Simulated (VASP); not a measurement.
# Na (Pm-3n) in VASP: relaxation of cell and atoms with r2SCAN

Aim: the relaxation of cell and atoms of Na with r2SCAN.

Everything below comes from runs of VASP 6.6.1. Logs are shortened: lines on timing, memory, paths and dates and some standing lists are left out, and cuts for length are marked.

## Step 1: The cell of the first run

It takes space group Pm-3n (No. 223, cubic). Conventional cell: a = 6.707 Å, b = 6.707 Å, c = 6.707 Å, α = 90.00°, β = 90.00°, γ = 90.00°. Na (site symmetry m-3) has 12 Na at 3.75 Å within 4.9 Å. Within 4.4 Å of Na (site symmetry -4m2) lie 14 Na at 3.35 to 4.11 Å.

## Step 2: Relaxation of cell and atoms, r2SCAN

File POSCAR:

```
Na
1.0
    6.7067694446      0.0000000000      0.0000000000
    0.0000000000      6.7067694446      0.0000000000
    0.0000000000      0.0000000000      6.7067694446
Na
8
Direct
    0.0000000000      0.0000000000      0.0000000000
    0.5000000000      0.5000000000      0.5000000000
    0.2500000000      0.0000000000      0.5000000000
    0.7500000000      0.0000000000      0.5000000000
    0.5000000000      0.2500000000      0.0000000000
    0.5000000000      0.7500000000      0.0000000000
    0.0000000000      0.5000000000      0.2500000000
    0.0000000000      0.5000000000      0.7500000000
```

File INCAR.step1:

```
PREC = Accurate ; ENCUT = 600
ISMEAR = -1 ; SIGMA = 0.1
LREAL = F ; LASPH = T
NELM = 80 ; GGA = PE
ALGO = Normal ; EDIFF = 1E-4
LWAVE = T ; LCHARG = F
```

File INCAR.step2:

```
PREC = Accurate ; ENCUT = 600
EDIFF = 1E-6 ; ISMEAR = -1
SIGMA = 0.1 ; LREAL = F
LASPH = T ; NELM = 80
ALGO = Normal ; ISIF = 3
LWAVE = F ; LCHARG = F
METAGGA = R2SCAN ; LMIXTAU = T
IBRION = 2 ; NSW = 80
EDIFFG = -0.01 ; ISTART = 1
```

File KPOINTS:

```
regular mesh
0
Gamma
  4 4 4
```

Potentials or basis: VASP PAW PBE potentials, release 64 (Na_pv).

Run with:

```console
$ cat potpaw_PBE.64/Na_pv/POTCAR > POTCAR
$ cp INCAR.step1 INCAR
$ mpirun -np 1 vasp_std > vasp.out
$ cp INCAR.step2 INCAR
$ mpirun -np 1 vasp_std > vasp.out
```

OUTCAR:

```text
PREC = Accurate
   ENCUT = 600
   EDIFF = 1E-6
   ISMEAR = -1
   LREAL = F
   LASPH = T
   NELM = 80
   ISIF = 3
   METAGGA = R2SCAN
   IBRION = 2
   NSW = 80
   EDIFFG = -0.01
   ISTART = 1

 ion  position               nearest neighbor table
   1  0.000  0.000  0.000-
   2  0.500  0.500  0.500-
   3  0.250  0.000  0.500-
   4  0.750  0.000  0.500-
   5  0.500  0.250  0.000-
   6  0.500  0.750  0.000-
   7  0.000  0.500  0.250-
   8  0.000  0.500  0.750-

  LATTYP: Found a simple cubic cell.
 ALAT       =     6.7067694446

  Lattice vectors:

 A1 = (   6.7067694446,   0.0000000000,   0.0000000000)
 A2 = (   0.0000000000,   6.7067694446,   0.0000000000)
 A3 = (   0.0000000000,   0.0000000000,   6.7067694446)

Analysis of symmetry for initial positions (statically):
=====================================================================
 Subroutine PRICEL returns:
 Original cell was already a primitive cell.

 Routine SETGRP: Setting up the symmetry group for a
 simple cubic supercell.

 Subroutine GETGRP returns: Found 48 space group operations
 (whereof 24 operations were pure point group operations)
 out of a pool of 48 trial point group operations.

The static configuration has the point symmetry T_h .
 The point group associated with its full space group is O_h .

Analysis of symmetry for dynamics (positions and initial velocities):
=====================================================================
 Subroutine PRICEL returns:
 Original cell was already a primitive cell.

 Routine SETGRP: Setting up the symmetry group for a
 simple cubic supercell.

 Subroutine GETGRP returns: Found 48 space group operations
 (whereof 24 operations were pure point group operations)
 out of a pool of 48 trial point group operations.

The dynamic configuration has the point symmetry T_h .
 The point group associated with its full space group is O_h .

 Subroutine INISYM returns: Found 48 space group operations
 (whereof 24 operations are pure point group operations),
 and found     1 'primitive' translations

----------------------------------------------------------------------------------------

                                     Primitive cell

  volume of cell :     301.6756

  direct lattice vectors                    reciprocal lattice vectors
     6.706769445  0.000000000  0.000000000     0.149103083  0.000000000  0.000000000
     0.000000000  6.706769445  0.000000000     0.000000000  0.149103083  0.000000000
     0.000000000  0.000000000  6.706769445     0.000000000  0.000000000  0.149103083

  length of vectors
     6.706769445  6.706769445  6.706769445     0.149103083  0.149103083  0.149103083

  position of ions in fractional coordinates (direct lattice)
     0.000000000  0.000000000  0.000000000
     0.500000000  0.500000000  0.500000000
     0.250000000  0.000000000  0.500000000
     0.750000000  0.000000000  0.500000000
     0.500000000  0.250000000  0.000000000
     0.500000000  0.750000000  0.000000000
     0.000000000  0.500000000  0.250000000
     0.000000000  0.500000000  0.750000000

  ion indices of the primitive-cell ions
   primitive index   ion index
                 1           1
                 2           2
                 3           3
                 4           4
                 5           5
                 6           6
                 7           7
                 8           8

----------------------------------------------------------------------------------------

 KPOINTS: regular mesh

Automatic generation of k-mesh.
 Grid dimensions read from file:
 generate k-points for:    4    4    4

 Generating k-lattice:

  Cartesian coordinates                     Fractional coordinates (reciprocal lattice)
     0.037275771  0.000000000  0.000000000     0.250000000  0.000000000  0.000000000
     0.000000000  0.037275771  0.000000000     0.000000000  0.250000000  0.000000000
     0.000000000  0.000000000  0.037275771     0.000000000  0.000000000  0.250000000

  Length of vectors
     0.037275771  0.037275771  0.037275771

  Shift w.r.t. Gamma in fractional coordinates (k-lattice)
     0.000000000  0.000000000  0.000000000

 Subroutine IBZKPT returns following result:
 ===========================================

 Found     10 irreducible k-points:

 Following reciprocal coordinates:
            Coordinates               Weight
  0.000000  0.000000  0.000000      1.000000
  0.250000  0.000000  0.000000      6.000000
  0.500000  0.000000  0.000000      3.000000
  0.250000  0.250000  0.000000     12.000000
  0.500000  0.250000  0.000000     12.000000
  0.500000  0.500000  0.000000      3.000000
  0.250000  0.250000  0.250000      8.000000
  0.500000  0.250000  0.250000     12.000000
  0.500000  0.500000  0.250000      6.000000
  0.500000  0.500000  0.500000      1.000000
   k-points           NKPTS =     10   k-points in BZ     NKDIM =     10   number of bands    NBANDS=     33
   number of dos      NEDOS =    301   number of ions     NIONS =      8
   total plane-waves  NPLWV = 157464
   dimension x,y,z NGX =    54 NGY =   54 NGZ =   54
   dimension x,y,z NGXF=   108 NGYF=  108 NGZF=  108
   ions per type =               8
   NGX,Y,Z   is equivalent  to a cutoff of  13.39, 13.39, 13.39 a.u.
   NGXF,Y,Z  is equivalent  to a cutoff of  26.77, 26.77, 26.77 a.u.
 SYSTEM =  unknown system
   PREC   = accura    normal or accurate (medium, high low for compatibility)
   ISTART =      1    job   : 0-new  1-cont  2-samecut
   ICHARG =      0    charge: 1-file 2-atom 10-const
   ISPIN  =      1    spin polarized calculation?
   LNONCOLLINEAR =      F non collinear calculations
   LSORBIT =      F    spin-orbit coupling
   LASPH  =      T    aspherical Exc in radial PAW
   ENCUT  =  600.0 eV  44.10 Ry    6.64 a.u.  13.40 13.40 13.40*2*pi/ulx,y,z
   NELM   =     80;   NELMIN=  2; NELMDL=  0     # of ELM steps
   EDIFF  = 0.1E-05   stopping-criterion for ELM
   LREAL  =      F    real-space projection
   EDIFFG = -.1E-01   stopping-criterion for IOM
   NSW    =     80    number of steps for IOM
   IBRION =      2    ionic relax: 0-MD 1-quasi-New 2-CG
   NFREE  =      1    steps in history (QN), initial steepest desc. (CG)
   ISIF   =      3    stress and relaxation
   ISYM   =      2    0-nonsym 1-usesym 2-fastsym
   POTIM  = 0.5000    time-step for ionic-motion
   TEBEG  =    0.0;   TEEND  =   0.0 temperature during run
   PSTRESS=    0.0 pullay stress
   NELECT =      56.0000    total number of electrons
   NUPDOWN=      -1.0000    fix difference up-down
   EMIN   =  10.00;   EMAX   =-10.00  energy-range for DOS
   EFERMI =   0.00;   METHOD = LEGACY
   ISMEAR =    -1;   SIGMA  =   0.10  broadening in eV -4-tet -1-fermi 0-gaus
   EFERMI_NEDOS =   21; number of points for ismear=-14 and -15
   IALGO  =     38    algorithm
   IMIX   =      4    mixing-type and parameters
     AMIX     =   0.40;   BMIX     =  1.00
     AMIX_MAG =   1.60;   BMIX_MAG =  1.00
  volume/ion in A,a.u.               =      37.71       254.48
  Fermi-wavevector in a.u.,A,eV,Ry     =   0.933879  1.764776 11.866059  0.872131
  Thomas-Fermi vector in A             =   2.060627
   LORBIT       =      0    0 simple, 1 ext, 2 COOP (PROOUT), +10 PAW based schemes
   METAGGA = R2SCAN    functional components
   LHFCALC =     F    Hartree Fock is set to
   AEXX    =    0.0000 exact exchange contribution
   IVDW    =     0    specifies the selected vdW correction
   LEPSILON=     F    determine dielectric tensor
   LRPA    =     F    only Hartree local field effects (RPA)
 conjugate gradient relaxation of ions
 non-spin polarized calculation
  energy-cutoff  :      600.00
  volume of cell :      301.68
 maximum number of plane-waves:     10096
 NGX is ok and might be reduce to    54

--------------------------------------- Ionic step        1  -------------------------------------------

 number of electron      55.9999946 magnetization

 Free energy of the ion-electron system (eV)
  ---------------------------------------------------
  ext. energy  EPLUGINS =         0.00000000
  ---------------------------------------------------
  free energy    TOTEN  =       -28.41960473 eV

  energy without entropy =      -28.34629058  energy(sigma->0) =      -28.38294765

------------------------ aborting loop because EDIFF is reached ----------------------------------------

  FORCE on cell =-STRESS in cart. coord.  units (eV):
  Direction    XX          YY          ZZ          XY          YZ          ZX
  --------------------------------------------------------------------------------------
  -------------------------------------------------------------------------------------
  Total       -0.2027616     -0.2027616     -0.2027616      0.0000000      0.0000000     -0.0000000
  in kB       -1.0768522     -1.0768522     -1.0768522      0.0000000      0.0000000     -0.0000000
  external PRESSURE =      -1.0768522 kB  Pullay stress =       0.0000000 kB
[... 69 lines left out ...]
  energy  without entropy=      -28.3474690819  energy(sigma->0) =      -28.38398980

--------------------------------------- Ionic step        3  -------------------------------------------

 number of electron      56.0000010 magnetization

 Free energy of the ion-electron system (eV)
  ---------------------------------------------------
  ext. energy  EPLUGINS =         0.00000000
  ---------------------------------------------------
  free energy    TOTEN  =       -28.42237804 eV

  energy without entropy =      -28.35015617  energy(sigma->0) =      -28.38626711

 E-fermi :   0.3984     XC(G=0):  -6.9093

 val. band max:        0.3556396155   @ k =   0.0000   0.0000   0.0000
 cond. band min:       0.5665499986   @ k =   0.2500   0.0000   0.0000
 fundamental gap:      0.2109103831
 Fermi energy:         0.3984455525

 k-point     1 :       0.0000    0.0000    0.0000
  band No.  band energies     occupation
      1     -25.7600      2.00000
      2     -25.7600      2.00000
      3     -25.7559      2.00000
      4     -25.7190      2.00000
      5     -25.7190      2.00000
      6     -25.7190      2.00000
[... 384 lines left out ...]
  FREE ENERGIE OF THE ION-ELECTRON SYSTEM (eV)
  ---------------------------------------------------
  free  energy   TOTEN  =       -28.4223780434 eV

  energy  without entropy=      -28.3501561702  energy(sigma->0) =      -28.38626711

 reached required accuracy - stopping structural energy minimisation
```

It took 14 min on 1 thread of Oxide Virtual Turin-like, shared host; peak memory 0.45 GiB.

Results:

* Free energy: -28.4224 eV
* Relaxed volume: 37.16 Å³/atom
* Relaxed cell: a = 6.674 Å, b = 6.674 Å, c = 6.674 Å, α = 90.00°, β = 90.00°, γ = 90.00°
* Space group after relaxing (to 0.1 Å): Pm-3n (No. 223)
* Energy gained by relaxing: 0.3 meV/atom
* Ionic steps: 3
* Pressure after relaxing: 0.0 GPa
* Band gap on the k mesh: zero (bands 28 and 29 overlap by 1.49 eV)

The path:
```csv
step,energy change (eV),largest force (eV/Å),pressure (GPa),volume (Å³)
1,0.0000,0.0000,-0.11,301.68
2,-0.0009,0.0000,-0.08,300.57
3,-0.0028,0.0000,-0.02,297.27
```

Final structure:
```cif
data_structure
_symmetry_space_group_name_H-M 'P 1'
_symmetry_Int_Tables_number 1
_cell_length_a 6.6740
_cell_length_b 6.6740
_cell_length_c 6.6740
_cell_angle_alpha 90.000
_cell_angle_beta 90.000
_cell_angle_gamma 90.000
_cell_volume 297.27
loop_
_atom_site_label
_atom_site_type_symbol
_atom_site_fract_x
_atom_site_fract_y
_atom_site_fract_z
_atom_site_occupancy
Na1 Na 0.00000 0.00000 0.00000 1
Na2 Na 0.50000 0.50000 0.50000 1
Na3 Na 0.25000 0.00000 0.50000 1
Na4 Na 0.75000 0.00000 0.50000 1
Na5 Na 0.50000 0.25000 0.00000 1
Na6 Na 0.50000 0.75000 0.00000 1
Na7 Na 0.00000 0.50000 0.25000 1
Na8 Na 0.00000 0.50000 0.75000 1
```

Caveat: the PAW data sets were made with another functional, which shifts forces and pressure a little.

The gap in the log of VASP goes by the Fermi energy; the results here count the filled bands.